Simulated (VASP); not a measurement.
# GaAs (F-43m) in VASP: further runs

GaAs is run at these levels: PBE; tasks: single point.

Program: VASP 6.6.1. These are calculated values, not measurements. Logs are shortened: lines on timing, memory, paths and dates and some standing lists are left out, and cuts for length are marked.

## 1. The cell of the first run

Symmetry: F-43m, No. 216, cubic system. The conventional cell has a = 5.654 Å, b = 5.654 Å, c = 5.654 Å, α = 90.00°, β = 90.00°, γ = 90.00°. Within 3.2 Å of Ga (site symmetry -43m) lie 4 As at 2.45 Å. As (site symmetry -43m) has 4 Ga at 2.45 Å within 3.2 Å.

## 2. Single point, PBE

File INCAR:

```
PREC = Accurate
ENCUT = 500
EDIFF = 1E-6
ISMEAR = 0
SIGMA = 0.01
LREAL = F
LASPH = T
NELM = 120
ALGO = Normal
ISIF = 2
LWAVE = F
LCHARG = T
GGA = PE
LELF = T
LVHAR = T
NBANDS = 16
GGA_COMPAT = F
```

File KPOINTS:

```
regular mesh
0
Gamma
  5 5 5
```

File POSCAR:

```
GaAs
1.0
    0.0000000000      2.8268500000      2.8268500000
    2.8268500000      0.0000000000      2.8268500000
    2.8268500000      2.8268500000      0.0000000000
Ga As
1 1
Direct
    0.0000000000      0.0000000000      0.0000000000
    0.2500000000      0.2500000000      0.2500000000
```

Potentials or basis: VASP PAW PBE potentials, release 64 (Ga_d, As).

Run with:

```console
> cat potpaw_PBE.64/Ga_d/POTCAR potpaw_PBE.64/As/POTCAR > POTCAR
> mpirun -np 1 vasp_std > vasp.out
```

OUTCAR:

```text
PREC = Accurate
   ENCUT = 500
   EDIFF = 1E-6
   ISMEAR = 0
   LREAL = F
   LASPH = T
   NELM = 120
   ISIF = 2
   GGA = PE

 ion  position               nearest neighbor table
   1  0.000  0.000  0.000-   2 2.45   2 2.45   2 2.45   2 2.45
   2  0.250  0.250  0.250-   1 2.45   1 2.45   1 2.45   1 2.45

  LATTYP: Found a face centered cubic cell.
 ALAT       =     5.6537000000

  Lattice vectors:

 A1 = (   0.0000000000,   2.8268500000,   2.8268500000)
 A2 = (   2.8268500000,   0.0000000000,   2.8268500000)
 A3 = (   2.8268500000,   2.8268500000,   0.0000000000)

Analysis of symmetry for initial positions (statically):
=====================================================================
 Subroutine PRICEL returns:
 Original cell was already a primitive cell.

 Routine SETGRP: Setting up the symmetry group for a
 face centered cubic supercell.

 Subroutine GETGRP returns: Found 24 space group operations
 (whereof 24 operations were pure point group operations)
 out of a pool of 48 trial point group operations.

The static configuration has the point symmetry T_d .

Analysis of symmetry for dynamics (positions and initial velocities):
=====================================================================
 Subroutine PRICEL returns:
 Original cell was already a primitive cell.

 Routine SETGRP: Setting up the symmetry group for a
 face centered cubic supercell.

 Subroutine GETGRP returns: Found 24 space group operations
 (whereof 24 operations were pure point group operations)
 out of a pool of 48 trial point group operations.

The dynamic configuration has the point symmetry T_d .

 Subroutine INISYM returns: Found 24 space group operations
 (whereof 24 operations are pure point group operations),
 and found     1 'primitive' translations

----------------------------------------------------------------------------------------

                                     Primitive cell

  volume of cell :      45.1792

  direct lattice vectors                    reciprocal lattice vectors
     0.000000000  2.826850000  2.826850000    -0.176875321  0.176875321  0.176875321
     2.826850000  0.000000000  2.826850000     0.176875321 -0.176875321  0.176875321
     2.826850000  2.826850000  0.000000000     0.176875321  0.176875321 -0.176875321

  length of vectors
     3.997769609  3.997769609  3.997769609     0.306357042  0.306357042  0.306357042

  position of ions in fractional coordinates (direct lattice)
     0.000000000  0.000000000  0.000000000
     0.250000000  0.250000000  0.250000000

  ion indices of the primitive-cell ions
   primitive index   ion index
                 1           1
                 2           2

----------------------------------------------------------------------------------------

 KPOINTS: regular mesh

Automatic generation of k-mesh.
 Grid dimensions read from file:
 generate k-points for:    5    5    5

 Generating k-lattice:

  Cartesian coordinates                     Fractional coordinates (reciprocal lattice)
    -0.035375064  0.035375064  0.035375064     0.200000000  0.000000000  0.000000000
     0.035375064 -0.035375064  0.035375064     0.000000000  0.200000000  0.000000000
     0.035375064  0.035375064 -0.035375064     0.000000000  0.000000000  0.200000000

  Length of vectors
     0.061271408  0.061271408  0.061271408

  Shift w.r.t. Gamma in fractional coordinates (k-lattice)
     0.000000000  0.000000000  0.000000000

 Subroutine IBZKPT returns following result:
 ===========================================

 Found     10 irreducible k-points:

 Following reciprocal coordinates:
            Coordinates               Weight
  0.000000  0.000000  0.000000      1.000000
  0.200000  0.000000  0.000000      8.000000
  0.400000  0.000000  0.000000      8.000000
  0.200000  0.200000  0.000000      6.000000
  0.400000  0.200000  0.000000     24.000000
 -0.400000  0.200000  0.000000     24.000000
 -0.200000  0.200000  0.000000     12.000000
  0.400000  0.400000  0.000000      6.000000
 -0.400000  0.400000  0.000000     12.000000
 -0.400000  0.400000  0.200000     24.000000
   k-points           NKPTS =     10   k-points in BZ     NKDIM =     10   number of bands    NBANDS=     16
   number of dos      NEDOS =    301   number of ions     NIONS =      2
   total plane-waves  NPLWV =  27000
   dimension x,y,z NGX =    30 NGY =   30 NGZ =   30
   dimension x,y,z NGXF=    60 NGYF=   60 NGZF=   60
   ions per type =               1   1
   NGX,Y,Z   is equivalent  to a cutoff of  12.48, 12.48, 12.48 a.u.
   NGXF,Y,Z  is equivalent  to a cutoff of  24.95, 24.95, 24.95 a.u.
 SYSTEM =  unknown system
   PREC   = accura    normal or accurate (medium, high low for compatibility)
   ISTART =      0    job   : 0-new  1-cont  2-samecut
   ICHARG =      2    charge: 1-file 2-atom 10-const
   ISPIN  =      1    spin polarized calculation?
   LNONCOLLINEAR =      F non collinear calculations
   LSORBIT =      F    spin-orbit coupling
   LASPH  =      T    aspherical Exc in radial PAW
   ENCUT  =  500.0 eV  36.75 Ry    6.06 a.u.   7.29  7.29  7.29*2*pi/ulx,y,z
   NELM   =    120;   NELMIN=  2; NELMDL= -5     # of ELM steps
   EDIFF  = 0.1E-05   stopping-criterion for ELM
   LREAL  =      F    real-space projection
   EDIFFG = 0.1E-04   stopping-criterion for IOM
   NSW    =      0    number of steps for IOM
   IBRION =     -1    ionic relax: 0-MD 1-quasi-New 2-CG
   NFREE  =      0    steps in history (QN), initial steepest desc. (CG)
   ISIF   =      2    stress and relaxation
   ISYM   =      2    0-nonsym 1-usesym 2-fastsym
   POTIM  = 0.5000    time-step for ionic-motion
   TEBEG  =    0.0;   TEEND  =   0.0 temperature during run
   PSTRESS=    0.0 pullay stress
   NELECT =      18.0000    total number of electrons
   NUPDOWN=      -1.0000    fix difference up-down
   EMIN   =  10.00;   EMAX   =-10.00  energy-range for DOS
   EFERMI =   0.00;   METHOD = LEGACY
   ISMEAR =     0;   SIGMA  =   0.01  broadening in eV -4-tet -1-fermi 0-gaus
   EFERMI_NEDOS =   21; number of points for ismear=-14 and -15
   IALGO  =     38    algorithm
   IMIX   =      4    mixing-type and parameters
     AMIX     =   0.40;   BMIX     =  1.00
     AMIX_MAG =   1.60;   BMIX_MAG =  1.00
  volume/ion in A,a.u.               =      22.59       152.44
  Fermi-wavevector in a.u.,A,eV,Ry     =   1.204628  2.276417 19.743799  1.451128
  Thomas-Fermi vector in A             =   2.340347
   LORBIT       =      0    0 simple, 1 ext, 2 COOP (PROOUT), +10 PAW based schemes
   GGA     = PE    functional components
   LHFCALC =     F    Hartree Fock is set to
   AEXX    =    0.0000 exact exchange contribution
   IVDW    =     0    specifies the selected vdW correction
   LEPSILON=     F    determine dielectric tensor
   LRPA    =     F    only Hartree local field effects (RPA)
 non-spin polarized calculation
 Gauss-broadening in eV      SIGMA  =   0.01
  energy-cutoff  :      500.00
  volume of cell :       45.18
 maximum number of plane-waves:      1167
 NGX is ok and might be reduce to    30

 number of electron      17.9999995 magnetization

 Free energy of the ion-electron system (eV)
  ---------------------------------------------------
  ext. energy  EPLUGINS =         0.00000000
  ---------------------------------------------------
  free energy    TOTEN  =        -8.18857367 eV

  energy without entropy =       -8.18857367  energy(sigma->0) =       -8.18857367

 E-fermi :   3.9944     XC(G=0):  -9.5771

 val. band max:        3.9523247876   @ k =   0.0000   0.0000   0.0000
 cond. band min:       4.4674272800   @ k =   0.0000   0.0000   0.0000
 fundamental gap:      0.5151024924
 Fermi energy:         3.9944124755

 k-point     1 :       0.0000    0.0000    0.0000
  band No.  band energies     occupation
      1     -10.8803      2.00000
      2     -10.8803      2.00000
      3     -10.8803      2.00000
      4     -10.8017      2.00000
      5     -10.8017      2.00000
      6      -8.7744      2.00000
[... 8 lines left out ...]
     15      14.0626      0.00000
     16      14.0626      0.00000

 k-point     2 :       0.2000    0.0000    0.0000
  band No.  band energies     occupation
      1     -10.9103      2.00000
      2     -10.8723      2.00000
      3     -10.8723      2.00000
      4     -10.8018      2.00000
      5     -10.8018      2.00000
      6      -8.3191      2.00000
[... 8 lines left out ...]
     15      12.9006      0.00000
     16      13.0142      0.00000

 k-point     3 :       0.4000    0.0000    0.0000
  band No.  band energies     occupation
      1     -10.9521      2.00000
      2     -10.8623      2.00000
      3     -10.8623      2.00000
      4     -10.7988      2.00000
      5     -10.7988      2.00000
      6      -7.2726      2.00000
[... 8 lines left out ...]
     15      14.4975      0.00000
     16      14.4975      0.00000

 k-point     4 :       0.2000    0.2000    0.0000
  band No.  band energies     occupation
      1     -10.9258      2.00000
      2     -10.8639      2.00000
      3     -10.8639      2.00000
      4     -10.8093      2.00000
      5     -10.7973      2.00000
      6      -8.1665      2.00000
[... 8 lines left out ...]
     15      14.2805      0.00000
     16      14.7058      0.00000

 k-point     5 :       0.4000    0.2000    0.0000
  band No.  band energies     occupation
      1     -10.9577      2.00000
      2     -10.8551      2.00000
      3     -10.8517      2.00000
      4     -10.8115      2.00000
      5     -10.7948      2.00000
      6      -7.2734      2.00000
[... 8 lines left out ...]
     15      15.2553      0.00000
     16      15.7406      0.00000

 k-point     6 :      -0.4000    0.2000    0.0000
  band No.  band energies     occupation
      1     -10.9649      2.00000
      2     -10.8557      2.00000
      3     -10.8512      2.00000
      4     -10.8041      2.00000
      5     -10.7992      2.00000
      6      -6.7439      2.00000
[... 8 lines left out ...]
     15      14.0213      0.00000
     16      15.5516      0.00000

 k-point     7 :      -0.2000    0.2000    0.0000
  band No.  band energies     occupation
      1     -10.9410      2.00000
      2     -10.8628      2.00000
      3     -10.8610      2.00000
      4     -10.8047      2.00000
      5     -10.7997      2.00000
      6      -7.6386      2.00000
[... 8 lines left out ...]
     15      14.5665      0.00000
     16      15.2886      0.00000

 k-point     8 :       0.4000    0.4000    0.0000
  band No.  band energies     occupation
      1     -10.9820      2.00000
      2     -10.8362      2.00000
      3     -10.8362      2.00000
      4     -10.8245      2.00000
      5     -10.7902      2.00000
      6      -6.6935      2.00000
[... 8 lines left out ...]
     15      16.5407      0.00000
     16      17.6476      0.00000

 k-point     9 :      -0.4000    0.4000    0.0000
  band No.  band energies     occupation
      1     -10.9824      2.00000
      2     -10.8416      2.00000
      3     -10.8358      2.00000
      4     -10.8188      2.00000
      5     -10.7932      2.00000
      6      -6.2637      2.00000
[... 8 lines left out ...]
     15      15.0584      0.00000
     16      17.8411      0.00000

 k-point    10 :      -0.4000    0.4000    0.2000
  band No.  band energies     occupation
      1     -10.9734      2.00000
      2     -10.8507      2.00000
      3     -10.8398      2.00000
      4     -10.8126      2.00000
      5     -10.7966      2.00000
      6      -6.4867      2.00000
[... 8 lines left out ...]
     15      15.1632      0.00000
     16      17.8608      0.00000

------------------------ aborting loop because EDIFF is reached ----------------------------------------

  FORCE on cell =-STRESS in cart. coord.  units (eV):
  Direction    XX          YY          ZZ          XY          YZ          ZX
  --------------------------------------------------------------------------------------
  -------------------------------------------------------------------------------------
  Total        0.9796458      0.9796458      0.9796458      0.0000000      0.0000000      0.0000000
  in kB       34.7409262     34.7409262     34.7409262      0.0000000      0.0000000      0.0000000
  external PRESSURE =      34.7409262 kB  Pullay stress =       0.0000000 kB

 VOLUME and BASIS-vectors are now :
 -----------------------------------------------------------------------------
  energy-cutoff  :      500.00
  volume of cell :       45.18
      direct lattice vectors                 reciprocal lattice vectors
     0.000000000  2.826850000  2.826850000    -0.176875321  0.176875321  0.176875321
     2.826850000  0.000000000  2.826850000     0.176875321 -0.176875321  0.176875321
     2.826850000  2.826850000  0.000000000     0.176875321  0.176875321 -0.176875321

 POSITION                                       TOTAL-FORCE (eV/Angst)
 -----------------------------------------------------------------------------------
      0.00000      0.00000      0.00000        -0.000000     -0.000000     -0.000000
      1.41342      1.41342      1.41342         0.000000      0.000000      0.000000
 -----------------------------------------------------------------------------------
    total drift:                               -0.000000     -0.000000     -0.000000

  FREE ENERGIE OF THE ION-ELECTRON SYSTEM (eV)
  ---------------------------------------------------
  free  energy   TOTEN  =        -8.1885736725 eV

  energy  without entropy=       -8.1885736725  energy(sigma->0) =       -8.18857367
```

It took 9.8 s on 1 thread of Intel Xeon 8259CL, shared host; peak memory 0.16 GiB.

Results:

- Free energy: -8.1886 eV
- Pressure: 3.5 GPa
- Band gap on the k mesh: 0.52 eV

Caveat: the cell stands under pressure; semilocal functionals underestimate gaps, and a narrow one can read as zero.

## 3. Single point, PBE, non-collinear spin, zero start, spin-orbit coupling

File INCAR:

```
PREC = Accurate
ENCUT = 500
EDIFF = 1E-6
ISMEAR = 0
SIGMA = 0.01
LREAL = F
LASPH = T
NELM = 200
ALGO = Normal
ISIF = 2
LWAVE = F
LCHARG = T
MAGMOM = 0 0 0 0 0 0
LORBIT = 11
LSORBIT = T
GGA_COMPAT = F
LORBMOM = T
GGA = PE
LVHAR = T
NBANDS = 30
```

KPOINTS is that of step 2.

POSCAR is that of step 2.

Potentials or basis: VASP PAW PBE potentials, release 64 (Ga_d, As).

Run with:

```console
> cat potpaw_PBE.64/Ga_d/POTCAR potpaw_PBE.64/As/POTCAR > POTCAR
> mpirun -np 1 vasp_ncl > vasp.out
```

OUTCAR:

```text
PREC = Accurate
   ENCUT = 500
   EDIFF = 1E-6
   ISMEAR = 0
   LREAL = F
   LASPH = T
   NELM = 200
   ISIF = 2
   LORBIT = 11
   LSORBIT = T
   GGA = PE

 ion  position               nearest neighbor table
   1  0.000  0.000  0.000-   2 2.45   2 2.45   2 2.45   2 2.45
   2  0.250  0.250  0.250-   1 2.45   1 2.45   1 2.45   1 2.45

  LATTYP: Found a face centered cubic cell.
 ALAT       =     5.6537000000

  Lattice vectors:

 A1 = (   0.0000000000,   2.8268500000,   2.8268500000)
 A2 = (   2.8268500000,   0.0000000000,   2.8268500000)
 A3 = (   2.8268500000,   2.8268500000,   0.0000000000)

[... 741 lines left out ...]
    -0.0000037    -0.0000009     0.0000000    -0.0000009     0.0000000
 l=   3
     0.0000000     0.0000000     0.0000000     0.0000000     0.0000000     0.0000000     0.0000000
     0.0000000     0.0000000     0.0000000     0.0000000     0.0000000     0.0000000     0.0000000
     0.0000000     0.0000000     0.0000000     0.0000000     0.0000000     0.0000000     0.0000000
     0.0000000     0.0000000     0.0000000     0.0000000     0.0000000     0.0000000     0.0000000
     0.0000000     0.0000000     0.0000000     0.0000000     0.0000000     0.0000000     0.0000000
     0.0000000     0.0000000     0.0000000     0.0000000     0.0000000     0.0000000     0.0000000
     0.0000000     0.0000000     0.0000000     0.0000000     0.0000000     0.0000000     0.0000000

 total charge

# of ion       s       p       d       tot
------------------------------------------
    1        0.873   0.807   9.995  11.676
    2        1.202   1.613   0.031   2.845
--------------------------------------------------
tot          2.075   2.420  10.026  14.522

 magnetization (x)

# of ion       s       p       d       tot
------------------------------------------
    1        0.000  -0.000  -0.000  -0.000
    2       -0.000  -0.000   0.000  -0.000
--------------------------------------------------
tot          0.000  -0.000  -0.000  -0.000

 magnetization (y)

# of ion       s       p       d       tot
------------------------------------------
    1        0.000   0.000  -0.000  -0.000
    2       -0.000   0.000   0.000   0.000
--------------------------------------------------
tot         -0.000   0.000  -0.000   0.000

 magnetization (z)

# of ion       s       p       d       tot
------------------------------------------
    1        0.000   0.000   0.000   0.000
    2       -0.000   0.000   0.000  -0.000
--------------------------------------------------
tot          0.000   0.000   0.000   0.000
```

OSZICAR:

```text
N       E                     dE             d eps       ncg     rms          rms(c)
DAV:   1     0.129235029624E+03    0.12924E+03   -0.80095E+03   924   0.163E+03
DAV:   2     0.864873090454E+01   -0.12059E+03   -0.11395E+03   896   0.434E+02
DAV:   3    -0.780195103022E+01   -0.16451E+02   -0.16254E+02   968   0.114E+02
DAV:   4    -0.836740187082E+01   -0.56545E+00   -0.56440E+00   980   0.229E+01
DAV:   5    -0.837708725526E+01   -0.96854E-02   -0.96842E-02   968   0.296E+00    0.293E+00
DAV:   6    -0.822438150112E+01    0.15271E+00   -0.19250E-01  1218   0.866E+00    0.170E+00
DAV:   7    -0.820454376189E+01    0.19838E-01   -0.10189E-01   964   0.235E+00    0.594E-01
DAV:   8    -0.820588644181E+01   -0.13427E-02   -0.16824E-02  1068   0.198E+00    0.140E-01
DAV:   9    -0.820618114226E+01   -0.29470E-03   -0.22264E-03  1036   0.949E-01    0.707E-02
DAV:  10    -0.820624015523E+01   -0.59013E-04   -0.27994E-04  1058   0.151E-01    0.308E-02
DAV:  11    -0.820628926135E+01   -0.49106E-04   -0.42697E-05   956   0.788E-02    0.147E-02
DAV:  12    -0.820630877350E+01   -0.19512E-04   -0.32601E-05   942   0.359E-02    0.487E-03
DAV:  13    -0.820630881393E+01   -0.40435E-07   -0.43050E-07   838   0.539E-03
   1 F= -.82063088E+01 E0= -.82063088E+01  d E =-.300582E-23  mag=     0.0000     0.0000     0.0000
```

stdout:

```text
POSCAR found type information on POSCAR GaAs
 POSCAR found :  2 types and       2 ions
 scaLAPACK will be used
 LDA part: xc-table for (Slater+PW92), standard interpolation
 POSCAR, INCAR and KPOINTS ok, starting setup
 FFT: planning ... GRIDC
 FFT: planning ... GRID_SOFT
 FFT: planning ... GRID
 WAVECAR not read
 entering main loop
```

It took 60 s on 1 thread of Intel Xeon 8259CL, shared host; peak memory 0.28 GiB.

Results:

```
Free energy                                           : -8.2063 eV
Pressure                                              : 3.5 GPa
Net moment                                            : 0.00 μB per cell
Valence electrons inside the program's atomic spheres : Ga 11.68; As 2.85
```

Moments on the atoms (μB; x, y, z):
```
Ga  0.00 0.00 0.00
As  0.00 0.00 0.00
```

Caveat: the k points lie up to 0.38 Å⁻¹ apart.
